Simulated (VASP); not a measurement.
# BaTiO3 (R3m) in VASP: further runs, part 2 of 3

VASP 6.6.1. Earlier steps stand in the parts before.

## Step 3: Relaxation of the atoms, PBE (z stretched by +1 %)

Contents of INCAR:

```
SYSTEM = BaTiO3
PREC = Accurate ; ENCUT = 520
EDIFF = 1E-6 ; ISMEAR = -1
SIGMA = 0.02 ; LREAL = .FALSE.
LASPH = .TRUE. ; NELM = 60
ALGO = Normal ; ISIF = 2
LWAVE = .FALSE. ; LCHARG = .FALSE.
GGA = PE ; IBRION = 2
NSW = 80 ; EDIFFG = -0.02
```

Contents of KPOINTS:

```
regular mesh
0
G
  8 8 8
  0 0 0
```

Contents of POSCAR:

```
BaTiO3
1.0
    2.8276671207      1.6325543733      2.3409093328
   -2.8276671207      1.6325543733      2.3409093328
    0.0000000000     -3.2651087466      2.3409093328
Ba Ti O
1 1 3
Direct
   -0.0019543295     -0.0019543295     -0.0019543295
    0.4863644942      0.4863644942      0.4863644942
    0.5100996181      0.5100996181      0.0166905991
    0.0166905991      0.5100996181      0.5100996181
    0.5100996181      0.0166905991      0.5100996181
```

Potentials or basis: VASP PAW PBE potentials, release 64 (Ba_sv, Ti_sv, O).

Command:

```sh
cat potpaw_PBE.64/Ba_sv/POTCAR potpaw_PBE.64/Ti_sv/POTCAR potpaw_PBE.64/O/POTCAR > POTCAR
mpirun -np 1 vasp_std > vasp.out
```

OUTCAR:

```text
SYSTEM = BaTiO3
   PREC = Accurate
   ENCUT = 520
   EDIFF = 1E-6
   ISMEAR = -1
   LREAL = .FALSE.
   LASPH = .TRUE.
   NELM = 60
   ISIF = 2
   GGA = PE
   IBRION = 2
   NSW = 80
   EDIFFG = -0.02

 ion  position               nearest neighbor table
   1  0.998  0.998  0.998-   3 2.79   4 2.79   5 2.79   4 2.83   5 2.83   5 2.83   4 2.83   3 2.83
                             3 2.83   3 2.92   4 2.92   5 2.92   2 3.43   2 3.44   2 3.44   2 3.44
   2  0.486  0.486  0.486-   3 1.89   4 1.89   5 1.89   3 2.14   4 2.14   5 2.14   1 3.43   1 3.44
                             1 3.44   1 3.44   1 3.50   1 3.50   1 3.50   1 3.59
   3  0.510  0.510  0.017-   2 1.89   2 2.14   1 2.79   1 2.83   1 2.83   1 2.92
   4  0.017  0.510  0.510-   2 1.89   2 2.14   1 2.79   1 2.83   1 2.83   1 2.92
   5  0.510  0.017  0.510-   2 1.89   2 2.14   1 2.79   1 2.83   1 2.83   1 2.92

  LATTYP: Found a trigonal (rhomboedric) cell.
 ALAT       =     4.0175604080
 COS(alpha) =     0.0092553664

  Lattice vectors:

 A1 = (   2.8276671207,   1.6325543733,   2.3409093328)
 A2 = (  -2.8276671207,   1.6325543733,   2.3409093328)
 A3 = (   0.0000000000,  -3.2651087466,   2.3409093328)

Analysis of symmetry for initial positions (statically):
=====================================================================
 Subroutine PRICEL returns:
 Original cell was already a primitive cell.

 Routine SETGRP: Setting up the symmetry group for a
 trigonal (rhombohedral) supercell.

 Subroutine GETGRP returns: Found  6 space group operations
 (whereof  6 operations were pure point group operations)
 out of a pool of 12 trial point group operations.

The static configuration has the point symmetry C_3v.

Analysis of symmetry for dynamics (positions and initial velocities):
=====================================================================
 Subroutine PRICEL returns:
 Original cell was already a primitive cell.

 Routine SETGRP: Setting up the symmetry group for a
 trigonal (rhombohedral) supercell.

 Subroutine GETGRP returns: Found  6 space group operations
 (whereof  6 operations were pure point group operations)
 out of a pool of 12 trial point group operations.

The dynamic configuration has the point symmetry C_3v.

 Subroutine INISYM returns: Found  6 space group operations
 (whereof  6 operations are pure point group operations),
 and found     1 'primitive' translations

----------------------------------------------------------------------------------------

                                     Primitive cell

  volume of cell :      64.8383

  direct lattice vectors                    reciprocal lattice vectors
     2.827667121  1.632554373  2.340909333     0.176824208  0.102089504  0.142394807
    -2.827667121  1.632554373  2.340909333    -0.176824208  0.102089504  0.142394807
     0.000000000 -3.265108747  2.340909333     0.000000000 -0.204179009  0.142394807

  length of vectors
     4.017560408  4.017560408  4.017560408     0.248928401  0.248928401  0.248928401

  position of ions in fractional coordinates (direct lattice)
     0.998045670  0.998045670  0.998045670
     0.486364494  0.486364494  0.486364494
     0.510099618  0.510099618  0.016690599
     0.016690599  0.510099618  0.510099618
     0.510099618  0.016690599  0.510099618

  ion indices of the primitive-cell ions
[... 59 lines left out ...]
 [... further k-points ...]
   k-points           NKPTS =     65   k-points in BZ     NKDIM =     65   number of bands    NBANDS=     24
   number of dos      NEDOS =    301   number of ions     NIONS =      5
   total plane-waves  NPLWV =  27000
   dimension x,y,z NGX =    30 NGY =   30 NGZ =   30
   dimension x,y,z NGXF=    60 NGYF=   60 NGZF=   60
   ions per type =               1   1   3
   NGX,Y,Z   is equivalent  to a cutoff of  12.41, 12.41, 12.41 a.u.
   NGXF,Y,Z  is equivalent  to a cutoff of  24.83, 24.83, 24.83 a.u.
 SYSTEM =  BaTiO3
   PREC   = accura    normal or accurate (medium, high low for compatibility)
   ISTART =      0    job   : 0-new  1-cont  2-samecut
   ICHARG =      2    charge: 1-file 2-atom 10-const
   ISPIN  =      1    spin polarized calculation?
   LNONCOLLINEAR =      F non collinear calculations
   LSORBIT =      F    spin-orbit coupling
   LASPH  =      T    aspherical Exc in radial PAW
   ENCUT  =  520.0 eV  38.22 Ry    6.18 a.u.   7.47  7.47  7.47*2*pi/ulx,y,z
   NELM   =     60;   NELMIN=  2; NELMDL= -5     # of ELM steps
   EDIFF  = 0.1E-05   stopping-criterion for ELM
   LREAL  =      F    real-space projection
   EDIFFG = -.2E-01   stopping-criterion for IOM
   NSW    =     80    number of steps for IOM
   IBRION =      2    ionic relax: 0-MD 1-quasi-New 2-CG
   NFREE  =      1    steps in history (QN), initial steepest desc. (CG)
   ISIF   =      2    stress and relaxation
   ISYM   =      2    0-nonsym 1-usesym 2-fastsym
   POTIM  = 0.5000    time-step for ionic-motion
   TEBEG  =    0.0;   TEEND  =   0.0 temperature during run
   PSTRESS=    0.0 pullay stress
   NELECT =      40.0000    total number of electrons
   NUPDOWN=      -1.0000    fix difference up-down
   EMIN   =  10.00;   EMAX   =-10.00  energy-range for DOS
   EFERMI =   0.00;   METHOD = LEGACY
   ISMEAR =    -1;   SIGMA  =   0.02  broadening in eV -4-tet -1-fermi 0-gaus
   EFERMI_NEDOS =   21; number of points for ismear=-14 and -15
   IALGO  =     38    algorithm
   IMIX   =      4    mixing-type and parameters
     AMIX     =   0.40;   BMIX     =  1.00
     AMIX_MAG =   1.60;   BMIX_MAG =  1.00
  volume/ion in A,a.u.               =      12.97        87.51
  Fermi-wavevector in a.u.,A,eV,Ry     =   1.393641  2.633600 26.425713  1.942235
  Thomas-Fermi vector in A             =   2.517267
   LORBIT       =      0    0 simple, 1 ext, 2 COOP (PROOUT), +10 PAW based schemes
   GGA     = PE    functional components
   LHFCALC =     F    Hartree Fock is set to
   AEXX    =    0.0000 exact exchange contribution
   IVDW    =     0    specifies the selected vdW correction
   LEPSILON=     F    determine dielectric tensor
   LRPA    =     F    only Hartree local field effects (RPA)
 conjugate gradient relaxation of ions
 non-spin polarized calculation
  energy-cutoff  :      520.00
  volume of cell :       64.84
 maximum number of plane-waves:      1767
 NGX is ok and might be reduce to    30

--------------------------------------- Ionic step        1  -------------------------------------------

 number of electron      40.0000001 magnetization

 Free energy of the ion-electron system (eV)
  ---------------------------------------------------
  ext. energy  EPLUGINS =         0.00000000
  ---------------------------------------------------
  free energy    TOTEN  =       -40.01341823 eV

  energy without entropy =      -40.01341823  energy(sigma->0) =      -40.01341823

------------------------ aborting loop because EDIFF is reached ----------------------------------------

  FORCE on cell =-STRESS in cart. coord.  units (eV):
  Direction    XX          YY          ZZ          XY          YZ          ZX
  --------------------------------------------------------------------------------------
  -------------------------------------------------------------------------------------
  Total        2.1717148      2.1717148      1.2592232     -0.0000000     -0.0000000     -0.0000000
  in kB       53.6638202     53.6638202     31.1158392     -0.0000000     -0.0000000     -0.0000000
  external PRESSURE =      46.1478265 kB  Pullay stress =       0.0000000 kB
[... 65 lines left out ...]
--------------------------------------- Ionic step        3  -------------------------------------------

 number of electron      40.0000000 magnetization

 Free energy of the ion-electron system (eV)
  ---------------------------------------------------
  ext. energy  EPLUGINS =         0.00000000
  ---------------------------------------------------
  free energy    TOTEN  =       -40.01364951 eV

  energy without entropy =      -40.01364951  energy(sigma->0) =      -40.01364951

 E-fermi :   4.2298     XC(G=0): -11.1843

 val. band max:        3.6858775081   @ k =   0.5000   0.5000   0.5000
 cond. band min:       6.0129639090   @ k =   0.0000   0.0000   0.0000
 fundamental gap:      2.3270864009
 Fermi energy:         4.2298069428

 k-point     1 :       0.0000    0.0000    0.0000
  band No.  band energies     occupation
      1     -52.6616      2.00000
      2     -28.9100      2.00000
      3     -28.9100      2.00000
      4     -28.9030      2.00000
      5     -21.1305      2.00000
      6     -13.1142      2.00000
[... 637 lines left out ...]
     23       7.3026      0.00000
     24       8.6140      0.00000

 [... further k-points ...]

------------------------ aborting loop because EDIFF is reached ----------------------------------------

  FORCE on cell =-STRESS in cart. coord.  units (eV):
  Direction    XX          YY          ZZ          XY          YZ          ZX
  --------------------------------------------------------------------------------------
  -------------------------------------------------------------------------------------
  Total        2.2484149      2.2484149      1.3474803      0.0000000     -0.0000000     -0.0000000
  in kB       55.5591074     55.5591074     33.2967020      0.0000000     -0.0000000     -0.0000000
  external PRESSURE =      48.1383056 kB  Pullay stress =       0.0000000 kB
[... 20 lines left out ...]
  FREE ENERGIE OF THE ION-ELECTRON SYSTEM (eV)
  ---------------------------------------------------
  free  energy   TOTEN  =       -40.0136495081 eV

  energy  without entropy=      -40.0136495081  energy(sigma->0) =      -40.01364951

 reached required accuracy - stopping structural energy minimisation
```

CONTCAR:

```text
BaTiO3
   1.00000000000000
     2.8276671207000001    1.6325543733000001    2.3409093327999999
    -2.8276671207000001    1.6325543733000001    2.3409093327999999
     0.0000000000000000   -3.2651087466000002    2.3409093327999999
  Ba              Ti              O
     1     1     3
Direct
     0.9982819583354637    0.9982819583354637    0.9982819583354637
     0.4856568748113867    0.4856568748113867    0.4856568748113867
     0.5101078115530882    0.5101078115530882    0.0171455437469697
     0.0171455437469697    0.5101078115530882    0.5101078115530882
     0.5101078115530882    0.0171455437469697    0.5101078115530882

  0.00000000E+00  0.00000000E+00  0.00000000E+00
  0.00000000E+00  0.00000000E+00  0.00000000E+00
  0.00000000E+00  0.00000000E+00  0.00000000E+00
  0.00000000E+00  0.00000000E+00  0.00000000E+00
  0.00000000E+00  0.00000000E+00  0.00000000E+00
```

Run time: 74 s. Hardware: 1 thread of Intel Xeon 6975P-C (Granite Rapids), shared host; peak memory 0.24 GiB.

Results:

```
Free energy                  : -40.0136 eV
Energy gained by relaxing    : 0.0 meV/atom
Ionic steps                  : 3
Pressure after relaxing      : 4.8 GPa
Largest force after relaxing : 0.010 eV/Å
Band gap on the k mesh       : 2.33 eV (least direct gap 2.70 eV)
```

Forces in eV/Å, atoms in the order of the input:
```
Ba   0.000  0.000 -0.003
Ti   0.000  0.000 -0.007
O    0.000  0.009  0.003
O   -0.008 -0.005  0.003
O    0.008 -0.005  0.003
```

Step by step:
```
step  energy change (eV)  largest force (eV/Å)  pressure (GPa)
   1              0.0000                0.0606            4.61
   2             -0.0002                0.0296            4.72
   3             -0.0002                0.0099            4.81
```

Final structure:
```
CELL_PARAMETERS angstrom
2.82767 1.63255 2.34091
-2.82767 1.63255 2.34091
0.00000 -3.26511 2.34091
ATOMIC_POSITIONS crystal
Ba 0.99828 0.99828 0.99828
Ti 0.48566 0.48566 0.48566
O 0.51011 0.51011 0.01715
O 0.01715 0.51011 0.51011
O 0.51011 0.01715 0.51011
```

Caveat: the cell differs from its parent crystal (z stretched by +1 %); spin-orbit coupling is left out, which moves the levels of the heavy elements. A k mesh can miss the band edges.

(Continued in part 3 of 3.)
